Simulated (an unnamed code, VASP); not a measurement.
## HPb: VASP beside the unnamed code

The input INCAR:

```
SYSTEM = HPb
ALGO     = Normal         ! electronic algorithm
DIPOL    = 0.5 0.5 0.500
EDIFF    = 1E-7           ! SCF threshold, eV
EDIFFG   = -0.01          ! ionic threshold
ENCUT    = 600            ! plane-wave cutoff, eV
GGA      = PS             ! functional
IBRION   = 2              ! ionic algorithm
IDIPOL   = 3            
ISIF     = 3              ! what is computed and relaxed
ISMEAR   = -1             ! smearing method
LASPH    = .TRUE.         ! aspherical terms in the spheres
LCHARG   = .FALSE.        ! write CHGCAR
LDIPOL   = .TRUE.       
LREAL    = .FALSE.        ! projectors in reciprocal space
LWAVE    = .FALSE.        ! write WAVECAR
NELM     = 100            ! most SCF steps
NSW      = 80             ! ionic steps
PREC     = Accurate       ! precision mode
SIGMA    = 0.05           ! smearing width, eV
```

Contents of KPOINTS:

```
k-points
0
G
  12 12 1
  0 0 0
```

File POSCAR:

```
HPb
1.0
    4.7888000000      0.0000000000      0.0000000000
   -2.3944000000      4.1472224536      0.0000000000
    0.0000000000      0.0000000000     22.0000000000
Pb H
2 2
Direct
    0.3333333333      0.6666666667      0.4800909091
    0.6666666667      0.3333333333      0.5199090909
    0.3333333333      0.6666666667      0.3996363636
    0.6666666667      0.3333333333      0.6003636364
```

Input for the unnamed code:

```yaml
crystal:
  lattice:
    - [4.7888, 0.0, 0.0]
    - [-2.3944, 4.1472224536, 0.0]
    - [0.0, 0.0, 22.0]
  atoms:
    - { symbol: Pb, position: [0.3333333333, 0.6666666667, 0.4800909091] }
    - { symbol: Pb, position: [0.6666666667, 0.3333333333, 0.5199090909] }
    - { symbol: H, position: [0.3333333333, 0.6666666667, 0.3996363636] }
    - { symbol: H, position: [0.6666666667, 0.3333333333, 0.6003636364] }
  periodic: [true, true, false]
kpoints:
  mp_grid: { grid: [12, 12, 1] }
scf:
  occupations: { method: fermi_dirac, width: 0.05 }
hamiltonian:
  xc: pbesol
  pseudopotentials: { kind: paw }
output:
  forces: true
  stress: true
relax:
  f_tol: 0.01
  max_steps: 60
  cell: {}
```

Alike in both runs: task relaxation of cell and atoms; functional PBEsol; k mesh 12 × 12 × 1; occupations fermi-dirac, width 0.05 eV; no spin polarisation.

```csv
,VASP,unnamed code
version,VASP 6.6.1,unnamed code
potentials or method,"VASP PAW PBE potentials, release 64 (Pb_d, H)","PAW with the unnamed code's default frozen-core files, scalar-relativistic"
plane-wave cutoff (eV),600,420
valence electrons in the cell,30,30
```

```csv
,VASP,unnamed code,unnamed code less VASP
relaxed volume (Å³/atom),114.71,170.45,+55.741
relaxed cell length with the largest relative difference (Å),21.955,32.632,+10.6772
```

VASP's potentials were made for PBE, not for PBEsol. One of these differences is far larger than is usual between the two programs; its cause wasn't traced. The unnamed code's warnings: slab cell height set.

Neither program's run includes spin-orbit coupling.

Time and hardware:

|  | VASP | unnamed code |
| --- | --- | --- |
| wall time | not given | 33 s |
| run on | 1 core | 2 threads |
| processor | Intel Xeon 6975P-C (Granite Rapids) | Arm Neoverse V2 |
| launch command | `mpirun -np 1 vasp_std > vasp.out` | `dft run input.yaml --threads 2 --pin off --max-ram 5120MiB --backend cpu --events-out ev --progress --plain --runs-dir out` |

Each run was timed once on a shared host, so it is rough. The unnamed code's time covers its whole relaxation, of 6 steps. The unnamed code was a development build. These times show the scale of the cost.
